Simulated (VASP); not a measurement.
# ZrSi2 (Cmcm) in VASP: notebook, part 2 of 2

VASP 6.6.1. Earlier steps stand in the parts before.

## 4. Single point, PBEsol

This run uses another cell than the first one, of 11.53 Å³/atom.

Input file INCAR:

```
PREC     = Accurate       # precision mode
ENCUT    = 520            # plane-wave cutoff, eV
EDIFF    = 1E-7           # SCF threshold, eV
ISMEAR   = 0              # smearing method
SIGMA    = 0.1            # smearing width, eV
LREAL    = F              # projectors in reciprocal space
LASPH    = T              # aspherical terms in the spheres
NELM     = 100            # most SCF steps
ALGO     = Normal         # electronic algorithm
ISIF     = 2              # what is computed and relaxed
LWAVE    = F              # write WAVECAR
LCHARG   = T              # write CHGCAR
GGA      = PS             # functional
LELF     = T              # ELF
LVHAR    = T            
NBANDS   = 29             # bands
```

Input file KPOINTS:

```
Automatic mesh
0
Gamma
  12 12 10
```

Input file POSCAR:

```
ZrSi2
1.0
    1.6863205224     -6.1230626069      0.0000000000
    1.6863205224      6.1230626069      0.0000000000
    0.0000000000      0.0000000000      3.3505746674
Zr Si
2 4
Direct
    0.9011333224      0.0988666776      0.7500000000
    0.0988666776      0.9011333224      0.2500000000
    0.5659515746      0.4340484254      0.7500000000
    0.4340484254      0.5659515746      0.2500000000
    0.2501506810      0.7498493190      0.7500000000
    0.7498493190      0.2501506810      0.2500000000
```

Potentials or basis: VASP PAW PBE potentials, release 64 (Zr_sv, Si).

On the command line:

```sh
> cat potpaw_PBE.64/Zr_sv/POTCAR potpaw_PBE.64/Si/POTCAR > POTCAR
> mpirun -np 1 vasp_std > vasp.out
```

OUTCAR:

```text
PREC = Accurate
   ENCUT = 520
   EDIFF = 1E-7
   ISMEAR = 0
   LREAL = F
   LASPH = T
   NELM = 100
   ISIF = 2
   GGA = PS

 ion  position               nearest neighbor table
   1  0.901  0.099  0.750-   4 2.41   4 2.41   4 2.41   4 2.41   6 2.50   6 2.50   5 2.50   5 2.50
                             3 2.63   3 2.63   2 2.94   2 2.94
   2  0.099  0.901  0.250-   3 2.41   3 2.41   3 2.41   3 2.41   5 2.50   5 2.50   6 2.50   6 2.50
                             4 2.63   4 2.63   1 2.94   1 2.94
   3  0.566  0.434  0.750-   4 2.33   4 2.33   2 2.41   2 2.41   2 2.41   2 2.41   1 2.63   1 2.63
                             6 2.81   6 2.81   5 2.82   5 2.82
   4  0.434  0.566  0.250-   3 2.33   3 2.33   1 2.41   1 2.41   1 2.41   1 2.41   2 2.63   2 2.63
                             5 2.81   5 2.81   6 2.82   6 2.82
   5  0.250  0.750  0.750-   6 2.38   6 2.38   6 2.38   6 2.38   2 2.50   2 2.50   1 2.50   1 2.50
                             4 2.81   4 2.81   3 2.82   3 2.82
   6  0.750  0.250  0.250-   5 2.38   5 2.38   5 2.38   5 2.38   1 2.50   1 2.50   2 2.50   2 2.50
                             3 2.81   3 2.81   4 2.82   4 2.82

  LATTYP: Found a base centered orthorhombic cell.
 ALAT       =     3.3726410448
 B/A-ratio  =     3.6310194447
 C/A-ratio  =     0.9934572410

  Lattice vectors:

 A1 = (   1.6863205224,  -6.1230626069,   0.0000000000)
 A2 = (   1.6863205224,   6.1230626069,   0.0000000000)
 A3 = (   0.0000000000,   0.0000000000,   3.3505746674)

Analysis of symmetry for initial positions (statically):
=====================================================================
 Subroutine PRICEL returns:
 Original cell was already a primitive cell.

 Routine SETGRP: Setting up the symmetry group for a
 base centered orthorhombic supercell.

 Subroutine GETGRP returns: Found  8 space group operations
 (whereof  4 operations were pure point group operations)
 out of a pool of  8 trial point group operations.

The static configuration has the point symmetry C_2h.
 The point group associated with its full space group is D_2h.

Analysis of symmetry for dynamics (positions and initial velocities):
=====================================================================
[... 145 lines left out ...]
   LHFCALC =     F    Hartree Fock is set to
   AEXX    =    0.0000 exact exchange contribution
   IVDW    =     0    specifies the selected vdW correction
   LEPSILON=     F    determine dielectric tensor
   LRPA    =     F    only Hartree local field effects (RPA)
 non-spin polarized calculation
 Gauss-broadening in eV      SIGMA  =   0.10
  energy-cutoff  :      520.00
  volume of cell :       69.19
 maximum number of plane-waves:      1884
   NGX = 23   NGY = 23   NGZ = 13

 number of electron      40.0000000 magnetization

 Free energy of the ion-electron system (eV)
  ---------------------------------------------------
  ext. energy  EPLUGINS =         0.00000000
  ---------------------------------------------------
  free energy    TOTEN  =       -39.56964720 eV

  energy without entropy =      -39.56513813  energy(sigma->0) =      -39.56739267

 E-fermi :  15.1490     XC(G=0): -13.0908

 val. band max:       15.1265317484   @ k =  -0.1667   0.0833   0.2000
 cond. band min:      15.1505193579   @ k =  -0.3333   0.2500   0.2000
 fundamental gap:      0.0239876095
 Fermi energy:        15.1490164798

 k-point     1 :       0.0000    0.0000    0.0000
  band No.  band energies     occupation
      1     -32.3695      2.00000
      2     -32.2123      2.00000
      3     -11.4040      2.00000
      4     -10.8195      2.00000
      5     -10.8082      2.00000
      6     -10.6239      2.00000
[... 757 lines left out ...]
     28      20.4119      0.00000
     29      21.2734      0.00000

 [... further k-points ...]

------------------------ aborting loop because EDIFF is reached ----------------------------------------

  FORCE on cell =-STRESS in cart. coord.  units (eV):
  Direction    XX          YY          ZZ          XY          YZ          ZX
  --------------------------------------------------------------------------------------
  -------------------------------------------------------------------------------------
  Total       39.1391802     39.0769442     39.1404537      0.0000000      0.0000000      0.0000000
  in kB      906.2837341    904.8426347    906.3132229      0.0000000      0.0000000      0.0000000
  external PRESSURE =     905.8131973 kB  Pullay stress =       0.0000000 kB

 VOLUME and BASIS-vectors are now :
 -----------------------------------------------------------------------------
  energy-cutoff  :      520.00
  volume of cell :       69.19
      direct lattice vectors                 reciprocal lattice vectors
     1.686320522 -6.123062607  0.000000000     0.296503537 -0.081658482  0.000000000
     1.686320522  6.123062607  0.000000000     0.296503537  0.081658482  0.000000000
     0.000000000  0.000000000  3.350574667     0.000000000  0.000000000  0.298456265

 POSITION                                       TOTAL-FORCE (eV/Angst)
 -----------------------------------------------------------------------------------
      1.68632     -4.91233      2.51293         0.000000     -0.008255      0.000000
      1.68632      4.91233      0.83764         0.000000      0.008255      0.000000
      1.68632     -0.80765      2.51293         0.000000     -0.004179     -0.000000
      1.68632      0.80765      0.83764         0.000000      0.004179     -0.000000
      1.68632      3.05969      2.51293         0.000000     -0.001448     -0.000000
      1.68632     -3.05969      0.83764         0.000000      0.001448     -0.000000
 -----------------------------------------------------------------------------------
    total drift:                                0.000000     -0.000000      0.000000

  FREE ENERGIE OF THE ION-ELECTRON SYSTEM (eV)
  ---------------------------------------------------
  free  energy   TOTEN  =       -39.5696472048 eV

  energy  without entropy=      -39.5651381291  energy(sigma->0) =      -39.56739267
```

OSZICAR:

```text
N       E                     dE             d eps       ncg     rms          rms(c)
DAV:   1     0.288119726157E+03    0.28812E+03   -0.20344E+04 14964   0.135E+03
DAV:   2    -0.179785117651E+02   -0.30610E+03   -0.29711E+03 17248   0.355E+02
DAV:   3    -0.397853053883E+02   -0.21807E+02   -0.21520E+02 26767   0.728E+01
DAV:   4    -0.404484067767E+02   -0.66310E+00   -0.66140E+00 19306   0.122E+01
DAV:   5    -0.404673767383E+02   -0.18970E-01   -0.18966E-01 22758   0.180E+00    0.549E+01
DAV:   6    -0.396512664105E+02    0.81611E+00   -0.18633E+00 18174   0.843E+00    0.274E+01
DAV:   7    -0.395835273688E+02    0.67739E-01   -0.78799E-01 25569   0.465E+00    0.286E+00
DAV:   8    -0.395694111060E+02    0.14116E-01   -0.98697E-02 18201   0.195E+00    0.121E+00
DAV:   9    -0.395697970515E+02   -0.38595E-03   -0.10131E-02 20324   0.640E-01    0.262E-01
DAV:  10    -0.395696514082E+02    0.14564E-03   -0.99615E-04 17486   0.193E-01    0.108E-01
DAV:  11    -0.395696535172E+02   -0.21090E-05   -0.26162E-04 17956   0.127E-01    0.295E-02
DAV:  12    -0.395696504510E+02    0.30662E-05   -0.15507E-05 20145   0.259E-02    0.205E-02
DAV:  13    -0.395696471501E+02    0.33009E-05   -0.64128E-06 18803   0.190E-02    0.306E-03
DAV:  14    -0.395696472048E+02   -0.54759E-07   -0.52047E-07 18978   0.441E-03
   1 F= -.39569647E+02 E0= -.39567393E+02  d E =-.450908E-02
```

stdout:

```text
POSCAR found type information on POSCAR ZrSi
 POSCAR found :  2 types and       6 ions
 scaLAPACK will be used
 -----------------------------------------------------------------------------
|                                                                             |
|                                                                             |
|     You enforced a specific xc type in the INCAR file but a different       |
|     I HOPE YOU KNOW WHAT YOU ARE DOING!                                     |
|                                                                             |
 -----------------------------------------------------------------------------

 LDA part: xc-table for (Slater+PW92), standard interpolation
 POSCAR, INCAR and KPOINTS ok, starting setup
 FFT: planning ... GRIDC
 FFT: planning ... GRID_SOFT
 FFT: planning ... GRID
 WAVECAR not read
 entering main loop
```

Run time: 11 min. Hardware: 1 thread of Intel Xeon Platinum 8488C (Sapphire Rapids), shared host; peak memory 0.55 GiB.

What came out:

| Property | Result |
| --- | --- |
| Free energy | -39.5696 eV |
| Pressure | 90.6 GPa |
| Largest force | 0.008 eV/Å |
| Band gap on the k mesh | zero (bands 20 and 21 overlap by 1.21 eV) |

Forces in eV/Å, atoms in the order of the input:
```
Zr   0.000 -0.008  0.000
Zr   0.000  0.008  0.000
Si   0.000 -0.004  0.000
Si   0.000  0.004  0.000
Si   0.000 -0.001  0.000
Si   0.000  0.001  0.000
```

Stress tensor (GPa, compression positive):
```
90.63  0.00  0.00
 0.00 90.48  0.00
 0.00  0.00 90.63
```

Levels at points of the mesh, in eV from the Fermi level:
| k point | band 17 | band 18 | band 19 | band 20 | band 21 | band 22 | band 23 | band 24 |
| --- | --- | --- | --- | --- | --- | --- | --- | --- |
| (0.00, 0.00, 0.00) | -2.60 | -2.10 | -1.93 | 0.46 | 0.97 | 1.50 | 1.71 | 1.73 |
| (0.50, 0.00, 0.00) | -2.85 | -1.10 | -0.90 | -0.79 | -0.51 | 1.83 | 1.87 | 2.98 |
| (0.50, 0.50, 0.00) | -2.67 | -1.68 | -1.17 | 0.25 | 0.80 | 0.91 | 1.87 | 2.23 |
| (0.00, 0.00, 0.50) | -2.81 | -2.81 | -0.07 | -0.07 | 1.93 | 1.93 | 1.98 | 1.98 |
| (0.50, 0.00, 0.50) | -3.03 | -3.03 | -2.38 | -2.38 | 3.24 | 3.24 | 3.97 | 3.97 |
| (0.50, 0.50, 0.50) | -3.24 | -3.24 | -1.67 | -1.67 | 0.91 | 0.91 | 3.28 | 3.28 |

Caveat: the cell stands under pressure; the PAW data sets were made with another functional, which shifts forces and pressure a little.

## 5. Single point, PBEsol

This run uses another cell than the first one, of 16.19 Å³/atom.

Input file INCAR:

```
SYSTEM = ZrSi2
ALGO = Normal
EDIFF = 1E-6
ENCUT = 520
GGA = PS
ISIF = 2
ISMEAR = 0
LASPH = .TRUE.
LCHARG = .FALSE.
LREAL = .FALSE.
LWAVE = .FALSE.
NBANDS = 29
NELM = 60
PREC = Accurate
SIGMA = 0.1
```

Input file KPOINTS:

```
k-points
0
G
  10 10 10
  0 0 0
```

Input file POSCAR:

```
ZrSi2
1.0
    1.8335772033     -7.2585163402      0.0000000000
    1.8335772033      7.2585163402      0.0000000000
    0.0000000000      0.0000000000      3.6491777374
Zr Si
2 4
Direct
    0.8953828703      0.1046171297      0.7500000000
    0.1046171297      0.8953828703      0.2500000000
    0.5541637129      0.4458362871      0.7500000000
    0.4458362871      0.5541637129      0.2500000000
    0.2502459236      0.7497540764      0.7500000000
    0.7497540764      0.2502459236      0.2500000000
```

Potentials or basis: VASP PAW PBE potentials, release 64 (Zr_sv, Si).

On the command line:

```sh
> cat potpaw_PBE.64/Zr_sv/POTCAR potpaw_PBE.64/Si/POTCAR > POTCAR
> mpirun -np 1 vasp_std > vasp.out
```

OUTCAR:

```text
SYSTEM = ZrSi2
   EDIFF = 1E-6
   ENCUT = 520
   GGA = PS
   ISIF = 2
   ISMEAR = 0
   LASPH = .TRUE.
   LREAL = .FALSE.
   NELM = 60
   PREC = Accurate

 ion  position               nearest neighbor table
   1  0.895  0.105  0.750-   4 2.69   4 2.69   4 2.69   4 2.69   6 2.79   6 2.79   5 2.79   5 2.79
                             3 2.95   3 2.95   2 3.54   2 3.54
   2  0.105  0.895  0.250-   3 2.69   3 2.69   3 2.69   3 2.69   5 2.79   5 2.79   6 2.79   6 2.79
[... 986 lines left out ...]
  -------------------------------------------------------------------------------------
  Total        0.7178167      0.6796853      0.7505181      0.0000000     -0.0000000      0.0000000
  in kB       11.8400094     11.2110530     12.3794019      0.0000000     -0.0000000      0.0000000
  external PRESSURE =      11.8101548 kB  Pullay stress =       0.0000000 kB

 VOLUME and BASIS-vectors are now :
 -----------------------------------------------------------------------------
  energy-cutoff  :      520.00
  volume of cell :       97.13
      direct lattice vectors                 reciprocal lattice vectors
     1.833577203 -7.258516340  0.000000000     0.272690999 -0.068884601  0.000000000
     1.833577203  7.258516340  0.000000000     0.272690999  0.068884601  0.000000000
     0.000000000  0.000000000  3.649177737     0.000000000  0.000000000  0.274034336

 POSITION                                       TOTAL-FORCE (eV/Angst)
 -----------------------------------------------------------------------------------
      1.83358     -5.73979      2.73688         0.000000     -0.000788     -0.000000
      1.83358      5.73979      0.91229         0.000000      0.000788      0.000000
      1.83358     -0.78630      2.73688         0.000000      0.007920      0.000000
      1.83358      0.78630      0.91229         0.000000     -0.007920      0.000000
      1.83358      3.62569      2.73688         0.000000      0.000760      0.000000
      1.83358     -3.62569      0.91229         0.000000     -0.000760     -0.000000
 -----------------------------------------------------------------------------------
    total drift:                               -0.000000      0.000000     -0.000000

  FREE ENERGIE OF THE ION-ELECTRON SYSTEM (eV)
  ---------------------------------------------------
  free  energy   TOTEN  =       -45.7086366029 eV

  energy  without entropy=      -45.7023288084  energy(sigma->0) =      -45.70548271
```

stdout:

```text
POSCAR found type information on POSCAR ZrSi
 POSCAR found :  2 types and       6 ions
 scaLAPACK will be used
 -----------------------------------------------------------------------------
|                                                                             |
|                                                                             |
|     You enforced a specific xc type in the INCAR file but a different       |
|     I HOPE YOU KNOW WHAT YOU ARE DOING!                                     |
|                                                                             |
 -----------------------------------------------------------------------------

 LDA part: xc-table for (Slater+PW92), standard interpolation
 POSCAR, INCAR and KPOINTS ok, starting setup
 FFT: planning ... GRIDC
 FFT: planning ... GRID_SOFT
 FFT: planning ... GRID
 WAVECAR not read
 entering main loop
```

It took 12 min on 1 thread of Intel Xeon Platinum 8488C (Sapphire Rapids), shared host; peak memory 0.58 GiB.

What came out:

| Item | Value |
| --- | --- |
| Free energy | -45.7086 eV |
| Pressure | 1.2 GPa |
| Largest force | 0.008 eV/Å |
| Band gap on the k mesh | zero (bands 20 and 21 overlap by 1.00 eV) |

Forces on the atoms (eV/Å):
```
Zr   0.000 -0.001  0.000
Zr   0.000  0.001  0.000
Si   0.000  0.008  0.000
Si   0.000 -0.008  0.000
Si   0.000  0.001  0.000
Si   0.000 -0.001  0.000
```

Caveat: the PAW data sets were made with another functional, which shifts forces and pressure a little.

## 6. Relaxation of cell and atoms, PBEsol, target pressure 1 GPa, at which the enthalpy is minimised

This run uses another cell than the first one, of 16.15 Å³/atom.

Input file INCAR:

```
PREC = Accurate
ENCUT = 600
EDIFF = 1E-6
ISMEAR = 0
SIGMA = 0.1
LREAL = F
LASPH = T
NELM = 100
ALGO = Fast
ISIF = 3
LWAVE = F
LCHARG = F
GGA = PS
IBRION = 2
NSW = 70
EDIFFG = -0.008
PSTRESS = 10.0
```

Input file KPOINTS:

```
Automatic mesh
0
Gamma
  10 10 10
```

Input file POSCAR:

```
ZrSi2
1.0
    1.8310877960     -7.2589947403      0.0000000000
    1.8310877960      7.2589947403      0.0000000000
    0.0000000000      0.0000000000      3.6447401409
Zr Si
2 4
Direct
    0.8952826023      0.1047173977      0.7500000000
    0.1047173977      0.8952826023      0.2500000000
    0.5539585034      0.4460414966      0.7500000000
    0.4460414966      0.5539585034      0.2500000000
    0.2502317899      0.7497682101      0.7500000000
    0.7497682101      0.2502317899      0.2500000000
```

Potentials or basis: VASP PAW PBE potentials, release 64 (Zr_sv, Si).

On the command line:

```sh
> cat potpaw_PBE.64/Zr_sv/POTCAR potpaw_PBE.64/Si/POTCAR > POTCAR
> mpirun -np 1 vasp_std > vasp.out
```

It took 83 min on 1 thread of Oxide Virtual Turin-like, shared host; peak memory 0.63 GiB.

It converged, with:

```
Free energy                                                : -45.7101 eV
Relaxed volume                                             : 16.21 Å³/atom
Relaxed cell                                               : a = 7.492 Å, b = 7.492 Å, c = 3.651 Å, α = 90.00°, β = 90.00°, γ = 151.66°
Space group after relaxing (to 0.1 Å)                      : Cmcm (No. 63)
Energy change on relaxing (the run minimises the enthalpy) : -0.5 meV/atom
Ionic steps                                                : 5
Pressure after relaxing                                    : 1.0 GPa
Largest force after relaxing                               : 0.007 eV/Å
Band gap on the k mesh                                     : zero (bands 20 and 21 overlap by 1.00 eV)
```

Forces on the atoms (eV/Å):
```
Zr   0.000 -0.005  0.000
Zr   0.000  0.005  0.000
Si   0.000 -0.007  0.000
Si   0.000  0.007  0.000
Si   0.000  0.001  0.000
Si   0.000 -0.001  0.000
```

The path:
```tsv
step	energy change (eV)	largest force (eV/Å)	pressure (GPa)	volume (Å³)
1	0.0000	0.0216	1.61	96.89
2	-0.0052	0.0066	0.30	97.76
3	-0.0033	0.0090	0.98	97.29
4	-0.0033	0.0089	1.00	97.28
5	-0.0032	0.0073	1.00	97.27
```

Final structure:
```xyz
6
Lattice="1.8337 -7.2641 0.0000 1.8337 7.2641 0.0000 0.0000 0.0000 3.6512" Properties=species:S:1:pos:R:3 pbc="T T T"
Zr    1.8337   -5.7435    2.7384
Zr    1.8337    5.7435    0.9128
Si    1.8337   -0.7848    2.7384
Si    1.8337    0.7848    0.9128
Si    1.8337    3.6287    2.7384
Si    1.8337   -3.6287    0.9128
```

Levels at points of the mesh, in eV from the Fermi level:
```tsv
k point	band 17	band 18	band 19	band 20	band 21	band 22	band 23	band 24
(0.00, 0.00, 0.00)	-2.40	-2.39	-2.33	0.04	1.09	1.36	1.48	1.61
(0.50, 0.00, 0.00)	-1.77	-1.59	-0.90	-0.50	-0.46	0.98	1.01	2.12
(0.50, 0.50, 0.00)	-2.72	-1.87	-1.48	0.44	1.00	1.17	1.46	1.75
(0.00, 0.00, 0.50)	-1.97	-1.97	-0.05	-0.05	0.23	0.23	1.62	1.62
(0.50, 0.00, 0.50)	-3.22	-3.22	-2.20	-2.20	2.24	2.24	3.19	3.19
(0.50, 0.50, 0.50)	-2.27	-2.27	-0.93	-0.93	0.12	0.12	2.35	2.35
```

Caveat: the cell is relaxed towards a set pressure, so the run minimises the enthalpy, not the energy; the PAW data sets were made with another functional, which shifts forces and pressure a little. Zero-point motion and thermal expansion aren't in these numbers.

## 7. The runs side by side

| task | cell | k mesh | cutoff (eV) | smearing | gap on the mesh (eV) | pressure (GPa) | largest force (eV/Å) |
| --- | --- | --- | --- | --- | --- | --- | --- |
| single point | a = 7.511, b = 7.511, c = 3.657 Å, angles 90.0, 90.0, 151.7°, 6 atoms, atomic positions A | 14 × 14 × 14 | 520 | gaussian 0.15 eV | none | 0.2 | 0.01 |
| single point | a = 7.412, b = 7.412, c = 3.631 Å, angles 90.0, 90.0, 151.5°, 6 atoms, atomic positions B | 10 × 10 × 10 | 520 | gaussian 0.1 eV | none | 4.2 | - |
| single point | a = 6.351, b = 6.351, c = 3.351 Å, angles 90.0, 90.0, 149.2°, 6 atoms, atomic positions C | 12 × 12 × 10 | 520 | gaussian 0.1 eV | none | 90.6 | 0.01 |
| single point | a = 7.487, b = 7.487, c = 3.649 Å, angles 90.0, 90.0, 151.6°, 6 atoms, atomic positions D | 10 × 10 × 10 | 520 | gaussian 0.1 eV | none | 1.2 | 0.01 |
| relaxation of cell and atoms | relaxed to 1 GPa from a = 7.486, b = 7.486, c = 3.645 Å, angles 90.0, 90.0, 151.7°, 6 atoms, atomic positions A | 10 × 10 × 10 | 600 | gaussian 0.1 eV | none | 1.0 | 0.01 |

Alike in all rows: level PBEsol; potentials or basis VASP PAW PBE potentials, release 64 (Zr_sv, Si); no spin polarisation.

Caveats: the PAW data sets were made with another functional, which shifts forces and pressure a little; the cell stands under pressure (at least some runs); the cell is relaxed towards a set pressure, so the run minimises the enthalpy, not the energy (at least some runs).

Total energies depend on the potentials used, so only differences within one code and one set of settings carry meaning.

The gap in the log of VASP goes by the Fermi energy; the results here count the filled bands.